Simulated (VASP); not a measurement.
# Hf2H5 (Immm) in VASP: single point with PBE

Aim: the single point of Hf2H5 with PBE.

Program: VASP 6.6.1. These are calculated values, not measurements. Logs are shortened: lines on timing, memory, paths and dates and some standing lists are left out, and cuts for length are marked.

### Step 1. The cell of the first run

The structure is orthorhombic, space group Immm (No. 71). Conventional cell: a = 3.240 Å, b = 4.791 Å, c = 10.065 Å, α = 90.00°, β = 90.00°, γ = 90.00°. Within 2.5 Å of Hf (site symmetry mm2) lie 7 H at 1.90 to 2.03 Å. Within 2.6 Å of H (site symmetry m) lie 3 Hf at 1.98 to 2.03 Å and 6 H at 2.36 to 2.55 Å. H (site symmetry mmm) has 2 Hf at 1.90 Å and 8 H at 2.55 Å within 2.6 Å.

The cell was generated, and may not be a known phase.

### Step 2. Single point, PBE

INCAR reads:

```
SYSTEM = Hf2H5
PREC = Accurate
ENCUT = 500
EDIFF = 1E-6
ISMEAR = 0
SIGMA = 0.1
LREAL = .FALSE.
LASPH = .TRUE.
NELM = 120
ALGO = Normal
ISIF = 2
LWAVE = .FALSE.
LCHARG = .FALSE.
GGA = PE
NBANDS = 22
GGA_COMPAT = .FALSE.
```

KPOINTS reads:

```
Automatic mesh
0
G
  6 6 6
  0 0 0
```

POSCAR reads:

```
Hf2H5
1.0
   -1.6202047377      2.3957371346      5.0324683406
    1.6202047377     -2.3957371346      5.0324683406
    1.6202047377      2.3957371346     -5.0324683406
Hf H
2 5
Direct
    0.8116032670      0.8116032670      0.0000000000
    0.1883967330      0.1883967330      0.0000000000
    0.5972917358      0.3434136473      0.2538780886
    0.9104644413      0.6565863527      0.2538780886
    0.0895355587      0.3434136473      0.7461219114
    0.4027082642      0.6565863527      0.7461219114
    0.0000000000      0.0000000000      0.0000000000
```

Potentials or basis: VASP PAW PBE potentials, release 64 (Hf_pv, H).

Launch:

```bash
cat potpaw_PBE.64/Hf_pv/POTCAR potpaw_PBE.64/H/POTCAR > POTCAR
mpirun -np 1 vasp_std > vasp.out
```

OUTCAR:

```text
SYSTEM = Hf2H5
   PREC = Accurate
   ENCUT = 500
   EDIFF = 1E-6
   ISMEAR = 0
   LREAL = .FALSE.
   LASPH = .TRUE.
   NELM = 120
   ISIF = 2
   GGA = PE

 ion  position               nearest neighbor table
   1  0.812  0.812  0.000-   7 1.90   6 1.98   4 1.98   3 2.03   5 2.03   5 2.03   3 2.03   2 3.15
                             2 3.15   2 3.15   2 3.15   2 3.79
   2  0.188  0.188  0.000-   7 1.90   3 1.98   5 1.98   6 2.03   4 2.03   4 2.03   6 2.03   1 3.15
                             1 3.15   1 3.15   1 3.15   1 3.79
   3  0.597  0.343  0.254-   2 1.98   1 2.03   1 2.03
   4  0.910  0.657  0.254-   1 1.98   2 2.03   2 2.03
   5  0.090  0.343  0.746-   2 1.98   1 2.03   1 2.03
   6  0.403  0.657  0.746-   1 1.98   2 2.03   2 2.03
   7  0.000  0.000  0.000-   1 1.90   2 1.90

  LATTYP: Found a body centered orthorhombic cell.
 ALAT       =     3.2404094754
 B/A-ratio  =     1.4786632077
 C/A-ratio  =     3.1060693896

  Lattice vectors:

 A1 = (  -1.6202047377,   2.3957371346,   5.0324683406)
 A2 = (   1.6202047377,  -2.3957371346,   5.0324683406)
 A3 = (   1.6202047377,   2.3957371346,  -5.0324683406)

Analysis of symmetry for initial positions (statically):
=====================================================================
 Subroutine PRICEL returns:
 Original cell was already a primitive cell.

 Routine SETGRP: Setting up the symmetry group for a
 body centered orthorhombic supercell.

 Subroutine GETGRP returns: Found  8 space group operations
 (whereof  8 operations were pure point group operations)
 out of a pool of  8 trial point group operations.

The static configuration has the point symmetry D_2h.

Analysis of symmetry for dynamics (positions and initial velocities):
=====================================================================
 Subroutine PRICEL returns:
 Original cell was already a primitive cell.

 Routine SETGRP: Setting up the symmetry group for a
 body centered orthorhombic supercell.

 Subroutine GETGRP returns: Found  8 space group operations
 (whereof  8 operations were pure point group operations)
 out of a pool of  8 trial point group operations.

The dynamic configuration has the point symmetry D_2h.

 Subroutine INISYM returns: Found  8 space group operations
 (whereof  8 operations are pure point group operations),
 and found     1 'primitive' translations

----------------------------------------------------------------------------------------

                                     Primitive cell

  volume of cell :      78.1358

  direct lattice vectors                    reciprocal lattice vectors
    -1.620204738  2.395737135  5.032468341     0.000000000  0.208704032  0.099354823
     1.620204738 -2.395737135  5.032468341     0.308602974  0.000000000  0.099354823
     1.620204738  2.395737135 -5.032468341     0.308602974  0.208704032  0.000000000

  length of vectors
     5.804339533  5.804339533  5.804339533     0.231146607  0.324202369  0.372549552

  position of ions in fractional coordinates (direct lattice)
     0.811603267  0.811603267  0.000000000
     0.188396733  0.188396733  0.000000000
     0.597291736  0.343413647  0.253878089
     0.910464441  0.656586353  0.253878089
     0.089535559  0.343413647  0.746121911
     0.402708264  0.656586353  0.746121911
     0.000000000  0.000000000  0.000000000

  ion indices of the primitive-cell ions
   primitive index   ion index
                 1           1
                 2           2
                 3           3
                 4           4
                 5           5
                 6           6
                 7           7

----------------------------------------------------------------------------------------

 KPOINTS: Automatic mesh

Automatic generation of k-mesh.
 Grid dimensions read from file:
 generate k-points for:    6    6    6

 Generating k-lattice:

  Cartesian coordinates                     Fractional coordinates (reciprocal lattice)
     0.000000000  0.034784005  0.016559137     0.166666667  0.000000000  0.000000000
     0.051433829  0.000000000  0.016559137    -0.000000000  0.166666667  0.000000000
     0.051433829  0.034784005  0.000000000    -0.000000000  0.000000000  0.166666667

  Length of vectors
     0.038524434  0.054033728  0.062091592

  Shift w.r.t. Gamma in fractional coordinates (k-lattice)
     0.000000000  0.000000000  0.000000000

 Subroutine IBZKPT returns following result:
 ===========================================

 Found     46 irreducible k-points:

 Following reciprocal coordinates:
            Coordinates               Weight
  0.000000  0.000000  0.000000      1.000000
  0.166667  0.000000 -0.000000      4.000000
  0.333333  0.000000  0.000000      4.000000
  0.500000  0.000000 -0.000000      2.000000
  0.000000  0.166667  0.000000      4.000000
  0.166667  0.166667 -0.000000      8.000000
[... 16 lines left out ...]
 -0.166667  0.166667  0.166667      2.000000
  0.166667  0.333333  0.166667      4.000000
 [... further k-points ...]
   k-points           NKPTS =     46   k-points in BZ     NKDIM =     46   number of bands    NBANDS=     22
   number of dos      NEDOS =    301   number of ions     NIONS =      7
   total plane-waves  NPLWV =  74088
   dimension x,y,z NGX =    42 NGY =   42 NGZ =   42
   dimension x,y,z NGXF=    84 NGYF=   84 NGZF=   84
   ions per type =               2   5
   NGX,Y,Z   is equivalent  to a cutoff of  12.03, 12.03, 12.03 a.u.
   NGXF,Y,Z  is equivalent  to a cutoff of  24.06, 24.06, 24.06 a.u.
 SYSTEM =  Hf2H5
   PREC   = accura    normal or accurate (medium, high low for compatibility)
   ISTART =      0    job   : 0-new  1-cont  2-samecut
   ICHARG =      2    charge: 1-file 2-atom 10-const
   ISPIN  =      1    spin polarized calculation?
   LNONCOLLINEAR =      F non collinear calculations
   LSORBIT =      F    spin-orbit coupling
   LASPH  =      T    aspherical Exc in radial PAW
   ENCUT  =  500.0 eV  36.75 Ry    6.06 a.u.  10.58 10.58 10.58*2*pi/ulx,y,z
   NELM   =    120;   NELMIN=  2; NELMDL= -5     # of ELM steps
   EDIFF  = 0.1E-05   stopping-criterion for ELM
   LREAL  =      F    real-space projection
   EDIFFG = 0.1E-04   stopping-criterion for IOM
   NSW    =      0    number of steps for IOM
   IBRION =     -1    ionic relax: 0-MD 1-quasi-New 2-CG
   NFREE  =      0    steps in history (QN), initial steepest desc. (CG)
   ISIF   =      2    stress and relaxation
   ISYM   =      2    0-nonsym 1-usesym 2-fastsym
   POTIM  = 0.5000    time-step for ionic-motion
   TEBEG  =    0.0;   TEEND  =   0.0 temperature during run
   PSTRESS=    0.0 pullay stress
   NELECT =      25.0000    total number of electrons
   NUPDOWN=      -1.0000    fix difference up-down
   EMIN   =  10.00;   EMAX   =-10.00  energy-range for DOS
   EFERMI =   0.00;   METHOD = LEGACY
   ISMEAR =     0;   SIGMA  =   0.10  broadening in eV -4-tet -1-fermi 0-gaus
   EFERMI_NEDOS =   21; number of points for ismear=-14 and -15
   IALGO  =     38    algorithm
   IMIX   =      4    mixing-type and parameters
     AMIX     =   0.40;   BMIX     =  1.00
     AMIX_MAG =   1.60;   BMIX_MAG =  1.00
  volume/ion in A,a.u.               =      11.16        75.33
  Fermi-wavevector in a.u.,A,eV,Ry     =   1.119708  2.115941 17.058251  1.253746
  Thomas-Fermi vector in A             =   2.256349
   LORBIT       =      0    0 simple, 1 ext, 2 COOP (PROOUT), +10 PAW based schemes
   GGA     = PE    functional components
   LHFCALC =     F    Hartree Fock is set to
   AEXX    =    0.0000 exact exchange contribution
   IVDW    =     0    specifies the selected vdW correction
   LEPSILON=     F    determine dielectric tensor
   LRPA    =     F    only Hartree local field effects (RPA)
 non-spin polarized calculation
 Gauss-broadening in eV      SIGMA  =   0.10
  energy-cutoff  :      500.00
  volume of cell :       78.14
 maximum number of plane-waves:      2006
   NGX = 21   NGY = 21   NGZ = 21

 number of electron      25.0000000 magnetization

 Free energy of the ion-electron system (eV)
  ---------------------------------------------------
  ext. energy  EPLUGINS =         0.00000000
  ---------------------------------------------------
  free energy    TOTEN  =       -38.84152618 eV

  energy without entropy =      -38.83683707  energy(sigma->0) =      -38.83918163

 E-fermi :   2.2501     XC(G=0):  -9.3603

 val. band max:        2.1961019996   @ k =   0.5000   0.3333   0.0000
 cond. band min:       2.2651492158   @ k =   0.5000   0.0000  -0.0000
 fundamental gap:      0.0690472162
 Fermi energy:         2.2501114425

 k-point     1 :       0.0000    0.0000    0.0000
  band No.  band energies     occupation
      1     -29.0920      2.00000
      2     -28.8514      2.00000
      3     -28.7457      2.00000
      4     -28.6281      2.00000
      5     -28.5581      2.00000
      6     -28.4569      2.00000
[... 14 lines left out ...]
     21       7.9604      0.00000
     22       8.5374      0.00000

 k-point     2 :       0.1667    0.0000   -0.0000
  band No.  band energies     occupation
      1     -29.0777      2.00000
      2     -28.8700      2.00000
      3     -28.7314      2.00000
      4     -28.6168      2.00000
      5     -28.5707      2.00000
      6     -28.4685      2.00000
[... 14 lines left out ...]
     21       7.6377      0.00000
     22       8.8165      0.00000

 k-point     3 :       0.3333    0.0000    0.0000
  band No.  band energies     occupation
      1     -29.0377      2.00000
      2     -28.9166      2.00000
      3     -28.6974      2.00000
      4     -28.6032      2.00000
      5     -28.5857      2.00000
      6     -28.5001      2.00000
[... 14 lines left out ...]
     21       7.5421      0.00000
     22       9.0243      0.00000

 k-point     4 :       0.5000    0.0000   -0.0000
  band No.  band energies     occupation
      1     -28.9900      2.00000
      2     -28.9671      2.00000
      3     -28.6660      2.00000
      4     -28.6343      2.00000
      5     -28.5442      2.00000
      6     -28.5419      2.00000
[... 14 lines left out ...]
     21       8.1178      0.00000
     22       9.6847      0.00000

 k-point     5 :       0.0000    0.1667    0.0000
  band No.  band energies     occupation
      1     -29.0443      2.00000
      2     -28.8501      2.00000
      3     -28.7938      2.00000
      4     -28.6621      2.00000
      5     -28.5807      2.00000
      6     -28.5566      2.00000
[... 14 lines left out ...]
     21       8.0757      0.00000
     22       9.1195      0.00000

 k-point     6 :       0.1667    0.1667   -0.0000
  band No.  band energies     occupation
      1     -29.0373      2.00000
      2     -28.8639      2.00000
      3     -28.7866      2.00000
      4     -28.6490      2.00000
      5     -28.6150      2.00000
      6     -28.5377      2.00000
[... 14 lines left out ...]
     21       8.2613      0.00000
     22       9.2962      0.00000

 k-point     7 :       0.3333    0.1667   -0.0000
  band No.  band energies     occupation
      1     -29.0138      2.00000
      2     -28.9043      2.00000
      3     -28.7660      2.00000
      4     -28.6626      2.00000
      5     -28.6095      2.00000
      6     -28.5371      2.00000
[... 324 lines left out ...]
      6     -28.6223      2.00000
[... 14 lines left out ...]
     21       8.9262      0.00000
     22      10.1541      0.00000

 k-point    21 :       0.1667    0.1667    0.1667
  band No.  band energies     occupation
      1     -29.0158      2.00000
      2     -28.9744      2.00000
      3     -28.8220      2.00000
      4     -28.7536      2.00000
      5     -28.6259      2.00000
      6     -28.5952      2.00000
[... 14 lines left out ...]
     21       9.0637      0.00000
     22      10.4121      0.00000

 k-point    22 :       0.3333    0.1667    0.1667
  band No.  band energies     occupation
      1     -29.0120      2.00000
      2     -29.0093      2.00000
      3     -28.8079      2.00000
      4     -28.7608      2.00000
      5     -28.6019      2.00000
      6     -28.5950      2.00000
[... 14 lines left out ...]
     21       9.9519      0.00000
     22       9.9964      0.00000

 k-point    23 :      -0.1667    0.1667    0.1667
  band No.  band energies     occupation
      1     -28.9342      2.00000
      2     -28.9212      2.00000
      3     -28.9076      2.00000
      4     -28.6991      2.00000
      5     -28.6711      2.00000
      6     -28.6534      2.00000
[... 14 lines left out ...]
     21       8.5171      0.00000
     22       9.1578      0.00000

 k-point    24 :       0.1667    0.3333    0.1667
  band No.  band energies     occupation
      1     -29.0606      2.00000
      2     -29.0602      2.00000
      3     -28.7887      2.00000
      4     -28.7395      2.00000
      5     -28.6425      2.00000
      6     -28.6371      2.00000
[... 14 lines left out ...]
     21       9.1071      0.00000
     22       9.4459      0.00000

 [... further k-points ...]

------------------------ aborting loop because EDIFF is reached ----------------------------------------

  FORCE on cell =-STRESS in cart. coord.  units (eV):
  Direction    XX          YY          ZZ          XY          YZ          ZX
  --------------------------------------------------------------------------------------
  -------------------------------------------------------------------------------------
  Total       -0.4004366      0.2077603      1.3649977      0.0000000      0.0000000      0.0000000
  in kB       -8.2109660      4.2601310     27.9893242      0.0000000      0.0000000      0.0000000
  external PRESSURE =       8.0128297 kB  Pullay stress =       0.0000000 kB

 VOLUME and BASIS-vectors are now :
 -----------------------------------------------------------------------------
  energy-cutoff  :      500.00
  volume of cell :       78.14
      direct lattice vectors                 reciprocal lattice vectors
    -1.620204738  2.395737135  5.032468341     0.000000000  0.208704032  0.099354823
     1.620204738 -2.395737135  5.032468341     0.308602974  0.000000000  0.099354823
     1.620204738  2.395737135 -5.032468341     0.308602974  0.208704032  0.000000000

 POSITION                                       TOTAL-FORCE (eV/Angst)
 -----------------------------------------------------------------------------------
      0.00000      0.00000      8.16874         0.000000      0.000000     -0.028230
      0.00000      0.00000      1.89620        -0.000000     -0.000000      0.028230
      0.00000      1.21645      3.45644        -0.000000      0.002287     -0.000929
     -0.00000      1.21645      6.60850         0.000000      0.002287      0.000929
      1.62020      1.17929     -1.57603        -0.000000     -0.002287     -0.000929
      1.62020      1.17929      1.57603        -0.000000     -0.002287      0.000929
      0.00000      0.00000      0.00000        -0.000000      0.000000      0.000000
 -----------------------------------------------------------------------------------
    total drift:                               -0.000000     -0.000000      0.000000

  FREE ENERGIE OF THE ION-ELECTRON SYSTEM (eV)
  ---------------------------------------------------
  free  energy   TOTEN  =       -38.8415261837 eV

  energy  without entropy=      -38.8368370687  energy(sigma->0) =      -38.83918163
```

Run time: 90 s. Hardware: 1 thread of Intel Xeon (Emerald Rapids), shared host; peak memory 0.28 GiB.

Results:

```yaml
Free_energy: -38.8415 eV
Pressure: 0.8 GPa
Largest_force: 0.028 eV/Å
Band_gap_on_the_k_mesh: zero (an odd number of electrons rules out a gap without spin polarisation)
```

Forces on the atoms (eV/Å):
```
Hf   0.000  0.000 -0.028
Hf   0.000  0.000  0.028
H    0.000  0.002 -0.001
H    0.000  0.002  0.001
H    0.000 -0.002 -0.001
H    0.000 -0.002  0.001
H    0.000  0.000  0.000
```

Caveat: spin-orbit coupling is left out, which moves the levels of the heavy elements; an odd number of electrons without spin polarisation forces a metal; a magnetic or distorted state may lie lower.

The gap in the log of VASP goes by the Fermi energy; the results here count the filled bands.